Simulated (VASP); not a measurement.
# C in VASP: a series of runs

Runs on C. Level: PBE+D3(BJ). Tasks: single point.

All numbers are computed with VASP 6.6.1; they aren't measurements. Logs are shortened: lines on timing, memory, paths and dates and some standing lists are left out, and cuts for length are marked.

## Step 1: The cell of the first run

The cell holds a slab with vacuum, 2 atoms: a = 2.536 Å, b = 2.536 Å, c = 28.000 Å, α = 90.00°, β = 90.00°, γ = 120.00°.

## Step 2: Single point, PBE+D3(BJ)

INCAR

```
SYSTEM = C
PREC = Accurate
ENCUT = 520
EDIFF = 1E-6
ISMEAR = 0
SIGMA = 0.1
LREAL = .False.
LASPH = .True.
NELM = 120
ALGO = Normal
ISIF = 2
LWAVE = .False.
LCHARG = .True.
LDIPOL = .True.
IDIPOL = 3
DIPOL = 0.5 0.5 0.500
GGA = PE
IVDW = 12
LELF = .True.
LVHAR = .True.
LVACPOTAV = .True.
NBANDS = 11
GGA_COMPAT = .False.
NELMDL = -8
```

KPOINTS

```
Automatic mesh
0
Gamma
  21 21 1
  0 0 0
```

POSCAR

```
C
1.0
    2.5360000000      0.0000000000      0.0000000000
   -1.2680000000      2.1962404240      0.0000000000
    0.0000000000      0.0000000000     28.0000000000
C
2
Direct
    0.3333333333      0.6666666667      0.5076607143
    0.6666666667      0.3333333333      0.4923392857
```

Potentials or basis: VASP PAW PBE potentials, release 64 (C).

Launch:

```sh
$ cat potpaw_PBE.64/C/POTCAR > POTCAR
$ mpirun -np 1 vasp_std > vasp.out
```

OUTCAR:

```text
SYSTEM = C
   PREC = Accurate
   ENCUT = 520
   EDIFF = 1E-6
   ISMEAR = 0
   LREAL = .False.
   LASPH = .True.
   NELM = 120
   ISIF = 2
   GGA = PE
   IVDW = 12
   NELMDL = -8
 IVDW          = 12

 ion  position               nearest neighbor table
   1  0.333  0.667  0.508-   2 1.53   2 1.53   2 1.53
   2  0.667  0.333  0.492-   1 1.53   1 1.53   1 1.53

  LATTYP: Found a hexagonal cell.
 ALAT       =     2.5360000000
 C/A-ratio  =    11.0410094637

  Lattice vectors:

 A1 = (   2.5360000000,   0.0000000000,   0.0000000000)
 A2 = (  -1.2680000000,   2.1962404240,   0.0000000000)
 A3 = (   0.0000000000,   0.0000000000,  28.0000000000)

Analysis of symmetry for initial positions (statically):
=====================================================================
 Subroutine PRICEL returns:
 Original cell was already a primitive cell.

 Routine SETGRP: Setting up the symmetry group for a
 hexagonal supercell.

 Subroutine GETGRP returns: Found 12 space group operations
 (whereof 12 operations were pure point group operations)
 out of a pool of 24 trial point group operations.

The static configuration has the point symmetry D_3d.

Analysis of symmetry for dynamics (positions and initial velocities):
=====================================================================
 Subroutine PRICEL returns:
 Original cell was already a primitive cell.

 Routine SETGRP: Setting up the symmetry group for a
 hexagonal supercell.

 Subroutine GETGRP returns: Found 12 space group operations
 (whereof 12 operations were pure point group operations)
 out of a pool of 24 trial point group operations.

The dynamic configuration has the point symmetry D_3d.

 Subroutine INISYM returns: Found 12 space group operations
 (whereof 12 operations are pure point group operations),
 and found     1 'primitive' translations

----------------------------------------------------------------------------------------

                                     Primitive cell

  volume of cell :     155.9506

  direct lattice vectors                    reciprocal lattice vectors
     2.536000000  0.000000000  0.000000000     0.394321767  0.227661778  0.000000000
    -1.268000000  2.196240424  0.000000000     0.000000000  0.455323556  0.000000000
     0.000000000  0.000000000 28.000000000     0.000000000  0.000000000  0.035714286

  length of vectors
     2.536000000  2.536000000 28.000000000     0.455323556  0.455323556  0.035714286

  position of ions in fractional coordinates (direct lattice)
     0.333333333  0.666666667  0.507660714
     0.666666667  0.333333333  0.492339286

  ion indices of the primitive-cell ions
   primitive index   ion index
                 1           1
                 2           2

----------------------------------------------------------------------------------------

 KPOINTS: Automatic mesh

Automatic generation of k-mesh.
 Grid dimensions read from file:
 generate k-points for:   21   21    1

 Generating k-lattice:

  Cartesian coordinates                     Fractional coordinates (reciprocal lattice)
     0.018777227  0.010841037  0.000000000     0.047619048 -0.000000000  0.000000000
     0.000000000  0.021682074  0.000000000     0.000000000  0.047619048  0.000000000
     0.000000000  0.000000000  0.035714286     0.000000000  0.000000000  1.000000000

  Length of vectors
     0.021682074  0.021682074  0.035714286

  Shift w.r.t. Gamma in fractional coordinates (k-lattice)
     0.000000000  0.000000000  0.000000000

 Subroutine IBZKPT returns following result:
 ===========================================

 Found     48 irreducible k-points:

 Following reciprocal coordinates:
            Coordinates               Weight
  0.000000  0.000000  0.000000      1.000000
  0.047619  0.000000  0.000000      6.000000
  0.095238  0.000000  0.000000      6.000000
  0.142857 -0.000000  0.000000      6.000000
  0.190476  0.000000  0.000000      6.000000
  0.238095  0.000000  0.000000      6.000000
[... 16 lines left out ...]
  0.142857  0.095238  0.000000     12.000000
  0.190476  0.095238  0.000000     12.000000
 [... further k-points ...]
   k-points           NKPTS =     48   k-points in BZ     NKDIM =     48   number of bands    NBANDS=     11
   number of dos      NEDOS =    301   number of ions     NIONS =      2
   total plane-waves  NPLWV =  84000
   dimension x,y,z NGX =    20 NGY =   20 NGZ =  210
   dimension x,y,z NGXF=    40 NGYF=   40 NGZF=  420
   ions per type =               2
   NGX,Y,Z   is equivalent  to a cutoff of  13.11, 13.11, 12.47 a.u.
   NGXF,Y,Z  is equivalent  to a cutoff of  26.22, 26.22, 24.94 a.u.
 SYSTEM =  C
   PREC   = accura    normal or accurate (medium, high low for compatibility)
   ISTART =      0    job   : 0-new  1-cont  2-samecut
   ICHARG =      2    charge: 1-file 2-atom 10-const
   ISPIN  =      1    spin polarized calculation?
   LNONCOLLINEAR =      F non collinear calculations
   LSORBIT =      F    spin-orbit coupling
   LASPH  =      T    aspherical Exc in radial PAW
   ENCUT  =  520.0 eV  38.22 Ry    6.18 a.u.   4.72  4.72 52.06*2*pi/ulx,y,z
   NELM   =    120;   NELMIN=  2; NELMDL= -8     # of ELM steps
   EDIFF  = 0.1E-05   stopping-criterion for ELM
   LREAL  =      F    real-space projection
   EDIFFG = 0.1E-04   stopping-criterion for IOM
   NSW    =      0    number of steps for IOM
   IBRION =     -1    ionic relax: 0-MD 1-quasi-New 2-CG
   NFREE  =      0    steps in history (QN), initial steepest desc. (CG)
   ISIF   =      2    stress and relaxation
   ISYM   =      2    0-nonsym 1-usesym 2-fastsym
   POTIM  = 0.5000    time-step for ionic-motion
   TEBEG  =    0.0;   TEEND  =   0.0 temperature during run
   PSTRESS=    0.0 pullay stress
   NELECT =       8.0000    total number of electrons
   NUPDOWN=      -1.0000    fix difference up-down
   EMIN   =  10.00;   EMAX   =-10.00  energy-range for DOS
   EFERMI =   0.00;   METHOD = LEGACY
   ISMEAR =     0;   SIGMA  =   0.10  broadening in eV -4-tet -1-fermi 0-gaus
   EFERMI_NEDOS =   21; number of points for ismear=-14 and -15
   IALGO  =     38    algorithm
   IMIX   =      4    mixing-type and parameters
     AMIX     =   0.40;   BMIX     =  1.00
     AMIX_MAG =   1.60;   BMIX_MAG =  1.00
  volume/ion in A,a.u.               =      77.98       526.20
  Fermi-wavevector in a.u.,A,eV,Ry     =   0.608288  1.149497  5.034347  0.370014
  Thomas-Fermi vector in A             =   1.663062
   LORBIT       =      0    0 simple, 1 ext, 2 COOP (PROOUT), +10 PAW based schemes
   GGA     = PE    functional components
   LHFCALC =     F    Hartree Fock is set to
   AEXX    =    0.0000 exact exchange contribution
   IVDW    =    12    specifies the selected vdW correction
   LEPSILON=     F    determine dielectric tensor
   LRPA    =     F    only Hartree local field effects (RPA)
 non-spin polarized calculation
 Gauss-broadening in eV      SIGMA  =   0.10
  energy-cutoff  :      520.00
  volume of cell :      155.95
 maximum number of plane-waves:      4245
 NGX is ok and might be reduce to    20

 dipolmoment           0.000000      0.000000      0.000000 electrons x Angstroem

 number of electron       8.0000001 magnetization

 dipolmoment           0.000000      0.000000     -0.000000 electrons x Angstroem

 Free energy of the ion-electron system (eV)
  ---------------------------------------------------
  ext. energy  EPLUGINS =         0.00000000
  ---------------------------------------------------
  free energy    TOTEN  =       -16.82090732 eV

  energy without entropy =      -16.82039558  energy(sigma->0) =      -16.82065145

 E-fermi :  -3.8671     XC(G=0):  -1.5915

 val. band max:       -3.8670984374   @ k =   0.3333   0.3333   0.0000
 cond. band min:      -3.8670984344   @ k =   0.3333   0.3333   0.0000
 fundamental gap:      0.0000000030
 Fermi energy:        -3.8670984356

 k-point     1 :       0.0000    0.0000    0.0000
  band No.  band energies     occupation
      1     -21.8140      2.00000
      2     -10.3216      2.00000
      3      -5.1942      2.00000
      4      -5.1942      2.00000
      5      -1.1758      0.00000
      6       0.8281      0.00000
      7       1.0429      0.00000
      8       1.4634      0.00000
      9       1.4965      0.00000
     10       2.3998      0.00000
     11       2.4839      0.00000

 k-point     2 :       0.0476    0.0000    0.0000
  band No.  band energies     occupation
      1     -21.7617      2.00000
      2     -10.2652      2.00000
      3      -5.4339      2.00000
      4      -5.3022      2.00000
      5      -1.1299      0.00000
      6       0.8980      0.00000
      7       1.1128      0.00000
      8       1.5338      0.00000
      9       1.5611      0.00000
     10       2.4576      0.00000
     11       2.5541      0.00000

 k-point     3 :       0.0952    0.0000    0.0000
  band No.  band energies     occupation
      1     -21.6048      2.00000
      2     -10.0972      2.00000
      3      -6.0959      2.00000
      4      -5.5972      2.00000
      5      -0.9983      0.00000
      6       1.1073      0.00000
      7       1.3221      0.00000
      8       1.7447      0.00000
      9       1.7523      0.00000
     10       2.6259      0.00000
     11       2.7642      0.00000
[... 267 lines left out ...]
 k-point    23 :       0.1429    0.0952    0.0000
  band No.  band energies     occupation
      1     -20.8251      2.00000
      2      -9.2994      2.00000
      3      -8.3655      2.00000
      4      -6.9943      2.00000
      5      -0.5245      0.00000
      6       2.1486      0.00000
      7       2.3421      0.00000
      8       2.6198      0.00000
      9       2.7976      0.00000
     10       3.3743      0.00000
     11       3.8108      0.00000

 k-point    24 :       0.1905    0.0952    0.0000
  band No.  band energies     occupation
      1     -20.3613      2.00000
      2      -9.5763      2.00000
      3      -8.7140      2.00000
      4      -7.5416      2.00000
      5      -0.4411      0.00000
      6       2.7650      0.00000
      7       2.8458      0.00000
      8       3.1156      0.00000
      9       3.4279      0.00000
     10       3.8301      0.00000
     11       4.4351      0.00000

 [... further k-points ...]

------------------------ aborting loop because EDIFF is reached ----------------------------------------

 Edisp (eV)   -0.17165

 E8    (eV) :    -0.0538

  FORCE on cell =-STRESS in cart. coord.  units (eV):
  Direction    XX          YY          ZZ          XY          YZ          ZX
  --------------------------------------------------------------------------------------
  -------------------------------------------------------------------------------------
  Total      -2.84151    -2.84151    -3.07507     0.00000     0.00000     0.00000
  in kB     -29.19262   -29.19262   -31.59211     0.00000     0.00000     0.00000
  external pressure =      -29.99 kB  Pullay stress =        0.00 kB

 VOLUME and BASIS-vectors are now :
 -----------------------------------------------------------------------------
  energy-cutoff  :      520.00
  volume of cell :      155.95
      direct lattice vectors                 reciprocal lattice vectors
     2.536000000  0.000000000  0.000000000     0.394321767  0.227661778  0.000000000
    -1.268000000  2.196240424  0.000000000     0.000000000  0.455323556  0.000000000
     0.000000000  0.000000000 28.000000000     0.000000000  0.000000000  0.035714286

 POSITION                                       TOTAL-FORCE (eV/Angst)
 -----------------------------------------------------------------------------------
     -0.00000      1.46416     14.21450        -0.000000     -0.000000     -7.144626
      1.26800      0.73208     13.78550         0.000000      0.000000      7.144626
 -----------------------------------------------------------------------------------
    total drift:                               -0.000000      0.000000     -0.000000

  FREE ENERGIE OF THE ION-ELECTRON SYSTEM (eV)
  ---------------------------------------------------
  free  energy   TOTEN  =       -16.9925524467 eV

  energy  without entropy=      -16.9920407101  energy(sigma->0) =      -16.99229658

 vacuum level on the upper side and lower side of the slab         1.044         1.044
```

It took 2.3 min on 1 thread of AMD EPYC (Zen 3), shared host; peak memory 0.26 GiB.

What came out:

```
Free energy                : -16.9926 eV
Largest force              : 7.145 eV/Å
Band gap on the k mesh     : zero (filled and empty bands touch)
Dispersion energy per atom : -0.086 eV
```

Forces in eV/Å, atoms in the order of the input:
```
C    0.000  0.000 -7.145
C    0.000  0.000  7.145
```

Levels at points of the mesh, in eV from the Fermi level:
| k point | band 1 | band 2 | band 3 | band 4 | band 5 | band 6 | band 7 | band 8 | band 9 |
| --- | --- | --- | --- | --- | --- | --- | --- | --- | --- |
| (0.00, 0.00, 0.00) | -17.95 | -6.45 | -1.33 | -1.33 | 2.69 | 4.70 | 4.91 | 5.33 | 5.36 |

(Continued in part 2 of 2.)

The gap in the log of VASP goes by the Fermi energy; the results here count the filled bands.